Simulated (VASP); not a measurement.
# GaH (P6/mmm) in VASP: further runs

The runs below take GaH through single point, relaxation of cell and atoms, with PBE.

Program: VASP 6.6.1. These are calculated values, not measurements. Logs are shortened: lines on timing, memory, paths and dates and some standing lists are left out, and cuts for length are marked.

### 1 The cell of the first run

Symmetry: P6/mmm, No. 191, hexagonal system. Conventional cell: a = 2.807 Å, b = 2.807 Å, c = 3.469 Å, α = 90.00°, β = 90.00°, γ = 120.00°. Within 2.3 Å of Ga (site symmetry 6/mmm) lie 2 H at 1.73 Å. H (site symmetry 6/mmm) has 2 Ga at 1.73 Å within 2.3 Å.

The cell was generated, and may not be a known phase.

### 2 Single point, PBE

INCAR

```
SYSTEM = GaH
  ALGO = Normal
  EDIFF = 1E-7
  ENCUT = 520
  GGA = PE
  ISIF = 2
  ISMEAR = 0
  LASPH = .TRUE.
  LCHARG = .TRUE.
  LELF = .TRUE.
  LREAL = .FALSE.
  LVHAR = .TRUE.
  LWAVE = .FALSE.
  NBANDS = 14
  NELM = 100
  PREC = Accurate
  SIGMA = 0.15
```

KPOINTS

```
k-points
0
G
  6 6 4
  0 0 0
```

POSCAR

```
GaH
1.0
    2.8074884329      0.0000000000      0.0000000000
   -1.4037442164      2.4313563037      0.0000000000
    0.0000000000      0.0000000000      3.4686669190
Ga H
1 1
Direct
    0.0000000000      0.0000000000      0.0000000000
    0.0000000000      0.0000000000      0.5000000000
```

Potentials or basis: VASP PAW PBE potentials, release 64 (Ga_d, H).

Command:

```sh
cat potpaw_PBE.64/Ga_d/POTCAR potpaw_PBE.64/H/POTCAR > POTCAR
mpirun -np 1 vasp_std > vasp.out
```

OUTCAR:

```text
SYSTEM = GaH
   EDIFF = 1E-7
   ENCUT = 520
   GGA = PE
   ISIF = 2
   ISMEAR = 0
   LASPH = .TRUE.
   LREAL = .FALSE.
   NELM = 100
   PREC = Accurate

 ion  position               nearest neighbor table
   1  0.000  0.000  0.000-   2 1.73   2 1.73
   2  0.000  0.000  0.500-   1 1.73   1 1.73

  LATTYP: Found a hexagonal cell.
 ALAT       =     2.8074884329
 C/A-ratio  =     1.2355053287

  Lattice vectors:

 A1 = (   2.8074884329,   0.0000000000,   0.0000000000)
 A2 = (  -1.4037442164,   2.4313563037,   0.0000000000)
 A3 = (   0.0000000000,   0.0000000000,   3.4686669190)

Analysis of symmetry for initial positions (statically):
=====================================================================
 Subroutine PRICEL returns:
 Original cell was already a primitive cell.

 Routine SETGRP: Setting up the symmetry group for a
 hexagonal supercell.

 Subroutine GETGRP returns: Found 24 space group operations
 (whereof 24 operations were pure point group operations)
 out of a pool of 24 trial point group operations.

The static configuration has the point symmetry D_6h.

Analysis of symmetry for dynamics (positions and initial velocities):
=====================================================================
 Subroutine PRICEL returns:
 Original cell was already a primitive cell.

 Routine SETGRP: Setting up the symmetry group for a
 hexagonal supercell.

 Subroutine GETGRP returns: Found 24 space group operations
 (whereof 24 operations were pure point group operations)
 out of a pool of 24 trial point group operations.

The dynamic configuration has the point symmetry D_6h.

 Subroutine INISYM returns: Found 24 space group operations
 (whereof 24 operations are pure point group operations),
 and found     1 'primitive' translations

----------------------------------------------------------------------------------------

                                     Primitive cell

  volume of cell :      23.6771

  direct lattice vectors                    reciprocal lattice vectors
     2.807488433  0.000000000  0.000000000     0.356190248  0.205646535  0.000000000
    -1.403744216  2.431356304  0.000000000     0.000000000  0.411293071  0.000000000
     0.000000000  0.000000000  3.468666919     0.000000000  0.000000000  0.288295193

  length of vectors
     2.807488433  2.807488433  3.468666919     0.411293071  0.411293071  0.288295193

  position of ions in fractional coordinates (direct lattice)
     0.000000000  0.000000000  0.000000000
     0.000000000  0.000000000  0.500000000

  ion indices of the primitive-cell ions
   primitive index   ion index
                 1           1
                 2           2

----------------------------------------------------------------------------------------

 KPOINTS: k-points

Automatic generation of k-mesh.
 Grid dimensions read from file:
 generate k-points for:    6    6    4

 Generating k-lattice:

  Cartesian coordinates                     Fractional coordinates (reciprocal lattice)
     0.059365041  0.034274423  0.000000000     0.166666667  0.000000000  0.000000000
     0.000000000  0.068548845  0.000000000     0.000000000  0.166666667  0.000000000
     0.000000000  0.000000000  0.072073798     0.000000000  0.000000000  0.250000000

  Length of vectors
     0.068548845  0.068548845  0.072073798

  Shift w.r.t. Gamma in fractional coordinates (k-lattice)
     0.000000000  0.000000000  0.000000000

 Subroutine IBZKPT returns following result:
 ===========================================

 Found     21 irreducible k-points:

 Following reciprocal coordinates:
            Coordinates               Weight
  0.000000  0.000000  0.000000      1.000000
  0.166667 -0.000000  0.000000      6.000000
  0.333333 -0.000000  0.000000      6.000000
  0.500000 -0.000000  0.000000      3.000000
  0.166667  0.166667  0.000000      6.000000
  0.333333  0.166667  0.000000     12.000000
[... 13 lines left out ...]
  0.333333  0.166667  0.500000     12.000000
  0.333333  0.333333  0.500000      2.000000
   k-points           NKPTS =     21   k-points in BZ     NKDIM =     21   number of bands    NBANDS=     14
   number of dos      NEDOS =    301   number of ions     NIONS =      2
   total plane-waves  NPLWV =  16128
   dimension x,y,z NGX =    24 NGY =   24 NGZ =   28
   dimension x,y,z NGXF=    48 NGYF=   48 NGZF=   56
   ions per type =               1   1
   NGX,Y,Z   is equivalent  to a cutoff of  14.21, 14.21, 13.42 a.u.
   NGXF,Y,Z  is equivalent  to a cutoff of  28.42, 28.42, 26.84 a.u.
 SYSTEM =  GaH
   PREC   = accura    normal or accurate (medium, high low for compatibility)
   ISTART =      0    job   : 0-new  1-cont  2-samecut
   ICHARG =      2    charge: 1-file 2-atom 10-const
   ISPIN  =      1    spin polarized calculation?
   LNONCOLLINEAR =      F non collinear calculations
   LSORBIT =      F    spin-orbit coupling
   LASPH  =      T    aspherical Exc in radial PAW
   ENCUT  =  520.0 eV  38.22 Ry    6.18 a.u.   5.22  5.22  6.45*2*pi/ulx,y,z
   NELM   =    100;   NELMIN=  2; NELMDL= -5     # of ELM steps
   EDIFF  = 0.1E-06   stopping-criterion for ELM
   LREAL  =      F    real-space projection
   EDIFFG = 0.1E-05   stopping-criterion for IOM
   NSW    =      0    number of steps for IOM
   IBRION =     -1    ionic relax: 0-MD 1-quasi-New 2-CG
   NFREE  =      0    steps in history (QN), initial steepest desc. (CG)
   ISIF   =      2    stress and relaxation
   ISYM   =      2    0-nonsym 1-usesym 2-fastsym
   POTIM  = 0.5000    time-step for ionic-motion
   TEBEG  =    0.0;   TEEND  =   0.0 temperature during run
   PSTRESS=    0.0 pullay stress
   NELECT =      14.0000    total number of electrons
   NUPDOWN=      -1.0000    fix difference up-down
   EMIN   =  10.00;   EMAX   =-10.00  energy-range for DOS
   EFERMI =   0.00;   METHOD = LEGACY
   ISMEAR =     0;   SIGMA  =   0.15  broadening in eV -4-tet -1-fermi 0-gaus
   EFERMI_NEDOS =   21; number of points for ismear=-14 and -15
   IALGO  =     38    algorithm
   IMIX   =      4    mixing-type and parameters
     AMIX     =   0.40;   BMIX     =  1.00
     AMIX_MAG =   1.60;   BMIX_MAG =  1.00
  volume/ion in A,a.u.               =      11.84        79.89
  Fermi-wavevector in a.u.,A,eV,Ry     =   1.374067  2.596609 25.688602  1.888059
  Thomas-Fermi vector in A             =   2.499527
   LORBIT       =      0    0 simple, 1 ext, 2 COOP (PROOUT), +10 PAW based schemes
   GGA     = PE    functional components
   LHFCALC =     F    Hartree Fock is set to
   AEXX    =    0.0000 exact exchange contribution
   IVDW    =     0    specifies the selected vdW correction
   LEPSILON=     F    determine dielectric tensor
   LRPA    =     F    only Hartree local field effects (RPA)
 non-spin polarized calculation
 Gauss-broadening in eV      SIGMA  =   0.15
  energy-cutoff  :      520.00
  volume of cell :       23.68
 maximum number of plane-waves:       656
 NGX is ok and might be reduce to    24

 number of electron      14.0000005 magnetization

 Free energy of the ion-electron system (eV)
  ---------------------------------------------------
  ext. energy  EPLUGINS =         0.00000000
  ---------------------------------------------------
  free energy    TOTEN  =        -5.85193665 eV

  energy without entropy =       -5.84612290  energy(sigma->0) =       -5.84902978

 E-fermi :   4.5425     XC(G=0): -10.3825

 val. band max:        3.8001368711   @ k =   0.3333  -0.0000   0.0000
 cond. band min:       4.5596391150   @ k =   0.5000  -0.0000   0.2500
 fundamental gap:      0.7595022439
 Fermi energy:         4.5425164100

 k-point     1 :       0.0000    0.0000    0.0000
  band No.  band energies     occupation
      1     -11.1761      2.00000
      2     -10.9139      2.00000
      3     -10.9139      2.00000
      4     -10.6972      2.00000
      5     -10.6972      2.00000
      6      -7.1968      2.00000
      7       5.1333      0.00000
      8       5.8557      0.00000
      9      16.7565      0.00000
     10      16.7565      0.00000
     11      18.5308      0.00000
     12      21.5416      0.00000
     13      21.5993      0.00000
     14      21.5993      0.00000

 k-point     2 :       0.1667   -0.0000    0.0000
  band No.  band energies     occupation
      1     -11.1340      2.00000
      2     -10.9378      2.00000
      3     -10.8393      2.00000
      4     -10.7462      2.00000
      5     -10.7073      2.00000
      6      -6.5139      2.00000
      7       5.2929      0.00000
      8       6.5779      0.00000
      9      11.8487      0.00000
     10      14.7116      0.00000
     11      17.2744      0.00000
     12      21.2213      0.00000
     13      24.3973      0.00000
     14      24.9260      0.00000

 k-point     3 :       0.3333   -0.0000    0.0000
  band No.  band energies     occupation
      1     -11.1021      2.00000
      2     -10.9491      2.00000
      3     -10.8407      2.00000
      4     -10.7276      2.00000
      5     -10.6864      2.00000
      6      -4.5046      2.00000
      7       3.8001      2.00000
      8       8.5592      0.00000
      9       8.7108      0.00000
     10      12.5540      0.00000
     11      15.3691      0.00000
     12      18.5237      0.00000
     13      18.7128      0.00000
     14      26.3751      0.00000
[... 273 lines left out ...]
 k-point    20 :       0.3333    0.1667    0.5000
  band No.  band energies     occupation
      1     -10.9903      2.00000
      2     -10.9050      2.00000
      3     -10.7869      2.00000
      4     -10.7705      2.00000
      5     -10.6648      2.00000
      6      -0.5525      2.00000
      7       0.4404      2.00000
      8       4.8296      0.00680
      9       8.9372      0.00000
     10       9.2208      0.00000
     11      13.4231      0.00000
     12      21.9676      0.00000
     13      22.5451      0.00000
     14      26.2048      0.00000

 k-point    21 :       0.3333    0.3333    0.5000
  band No.  band energies     occupation
      1     -10.8613      2.00000
      2     -10.8613      2.00000
      3     -10.8153      2.00000
      4     -10.8153      2.00000
      5     -10.7563      2.00000
      6      -0.0017      2.00000
      7       3.2604      2.00000
      8       4.5875      0.67170
      9       4.5875      0.67167
     10       9.9781      0.00000
     11       9.9781      0.00000
     12      22.9836      0.00000
     13      28.7283      0.00000
     14      29.8535      0.00000

------------------------ aborting loop because EDIFF is reached ----------------------------------------

  FORCE on cell =-STRESS in cart. coord.  units (eV):
  Direction    XX          YY          ZZ          XY          YZ          ZX
  --------------------------------------------------------------------------------------
  -------------------------------------------------------------------------------------
  Total       -0.0207852     -0.0207852     -0.0137667     -0.0000000      0.0000000      0.0000000
  in kB       -1.4064878     -1.4064878     -0.9315627     -0.0000000      0.0000000      0.0000000
  external PRESSURE =      -1.2481795 kB  Pullay stress =       0.0000000 kB

 VOLUME and BASIS-vectors are now :
 -----------------------------------------------------------------------------
  energy-cutoff  :      520.00
  volume of cell :       23.68
      direct lattice vectors                 reciprocal lattice vectors
     2.807488433  0.000000000  0.000000000     0.356190248  0.205646535  0.000000000
    -1.403744216  2.431356304  0.000000000     0.000000000  0.411293071  0.000000000
     0.000000000  0.000000000  3.468666919     0.000000000  0.000000000  0.288295193

 POSITION                                       TOTAL-FORCE (eV/Angst)
 -----------------------------------------------------------------------------------
      0.00000      0.00000      0.00000        -0.000000      0.000000      0.000000
      0.00000      0.00000      1.73433         0.000000      0.000000      0.000000
 -----------------------------------------------------------------------------------
    total drift:                                0.000000      0.000000     -0.000000

  FREE ENERGIE OF THE ION-ELECTRON SYSTEM (eV)
  ---------------------------------------------------
  free  energy   TOTEN  =        -5.8519366494 eV

  energy  without entropy=       -5.8461229014  energy(sigma->0) =       -5.84902978
```

It took 12 s on 1 thread of Intel Xeon 8259CL, shared host; peak memory 0.14 GiB.

Results:

```yaml
Free_energy: -5.8519 eV
Pressure: -0.1 GPa
Band_gap_on_the_k_mesh: zero (bands 7 and 8 overlap by 3.13 eV)
```

Caveat: the k points lie up to 0.45 Å⁻¹ apart, too coarse for converged energies and pressures of a metal.

### 3 Relaxation of cell and atoms, PBE

This run uses another cell than the first one, of 15.88 Å³/atom.

INCAR

```
  PREC = Accurate
  ENCUT = 600
  EDIFF = 1E-6
  ISMEAR = 0
  SIGMA = 0.15
  LREAL = False
  LASPH = True
  NELM = 60
  ALGO = Normal
  ISIF = 3
  LWAVE = False
  LCHARG = False
  GGA = PE
  IBRION = 2
  NSW = 36
  EDIFFG = -0.08
```

KPOINTS

```
regular mesh
0
Gamma
  7 7 2
```

POSCAR

```
GaH
1.0
    2.2675128700      0.0000000000      0.0000000000
   -1.1337564300      1.9637237500      0.0000000000
    0.0000000000      0.0000000000      7.1307232900
Ga H
1 1
Direct
    0.0000000000      0.0000000000      0.5000000000
    0.0000000000      0.0000000000      0.0000000000
```

Potentials or basis: VASP PAW PBE potentials, release 64 (Ga_d, H).

Command:

```sh
cat potpaw_PBE.64/Ga_d/POTCAR potpaw_PBE.64/H/POTCAR > POTCAR
mpirun -np 1 vasp_std > vasp.out
```

It took 3.5 min on 1 thread of Intel Xeon 8259CL, shared host; peak memory 0.17 GiB.

The run converged. Its results:

```yaml
Free_energy: -6.0516 eV
Relaxed_volume: 12.86 Å³/atom
Relaxed_cell: a = 2.987 Å, b = 2.987 Å, c = 3.329 Å, α = 90.00°, β = 90.00°, γ = 120.00°
Space_group_after_relaxing_to_0.1_Å: P6/mmm (No. 191)
Energy_gained_by_relaxing: 1655.0 meV/atom
Ionic_steps: 22
Pressure_after_relaxing: 0.1 GPa
Band_gap_on_the_k_mesh: zero (bands 7 and 8 overlap by 2.82 eV)
```

Stress tensor (GPa, compression positive):
```
 0.19  0.00  0.00
 0.00  0.19  0.00
 0.00  0.00 -0.07
```

Step by step:
| step | energy change (eV) | largest force (eV/Å) | pressure (GPa) | volume (Å³) |
| --- | --- | --- | --- | --- |
| 1 | 0.0000 | 0.0000 | 21.35 | 31.75 |
| 2 | -0.8335 | 0.0000 | -0.83 | 42.13 |
| 3 | -0.8355 | 0.0000 | -1.32 | 42.58 |
| 4 | -0.8672 | 0.0000 | -1.44 | 41.53 |
| 5 | -1.0457 | 0.0000 | -2.36 | 38.34 |
| 6 | -1.6810 | 0.0000 | -4.18 | 31.84 |
| 7 | -2.4842 | 0.0000 | 42.19 | 18.31 |
| 8 | -2.2377 | 0.0000 | -3.83 | 27.98 |
| 9 | -2.9173 | 0.0000 | 4.25 | 23.19 |
| 10 | -3.0728 | 0.0000 | 14.51 | 20.76 |
| 11 | -3.0795 | 0.0000 | 15.45 | 20.66 |
| 12 | -3.0806 | 0.0000 | 16.12 | 20.59 |
| 13 | -3.0925 | 0.0000 | 15.49 | 20.70 |
| 14 | -3.1257 | 0.0000 | 13.79 | 21.03 |
| 15 | -3.1821 | 0.0000 | 10.74 | 21.70 |
| 16 | -3.2595 | 0.0000 | 5.76 | 23.09 |
| 17 | -3.3078 | 0.0000 | -0.77 | 26.01 |
| 18 | -3.3080 | 0.0000 | -0.70 | 25.90 |
| 19 | -3.3079 | 0.0000 | -0.17 | 25.61 |
| 20 | -3.3081 | 0.0000 | -0.53 | 25.78 |
| 21 | -3.3094 | 0.0000 | -0.24 | 25.76 |
| 22 | -3.3101 | 0.0000 | 0.10 | 25.73 |

Final structure:
```yaml
crystal:
  lattice:
    - [2.98702, 0.00000, 0.00000]
    - [-1.49351, 2.58684, 0.00000]
    - [0.00000, 0.00000, 3.32927]
  atoms:
    - { symbol: Ga, position: [0.00000, 0.00000, 0.50000] }
    - { symbol: H, position: [0.00000, 0.00000, 0.00000] }
```

Levels at points of the mesh, in eV from the Fermi level:
| k point | band 5 | band 6 | band 7 | band 8 | band 9 | band 10 |
| --- | --- | --- | --- | --- | --- | --- |
| (0.00, 0.00, 0.00) | -15.11 | -11.24 | 1.65 | 2.70 | 9.81 | 9.81 |
| (0.00, 0.00, 0.50) | -15.14 | -7.96 | -7.96 | 9.77 | 11.69 | 11.69 |

Caveat: the k points lie up to 0.94 Å⁻¹ apart in the final cell, too coarse for converged energies and pressures of a metal; the volume moved by over 15 % at a fixed basis, so the end points are rough.

(Part 1 of 2 ends here.)

The gap in the log of VASP goes by the Fermi energy; the results here count the filled bands.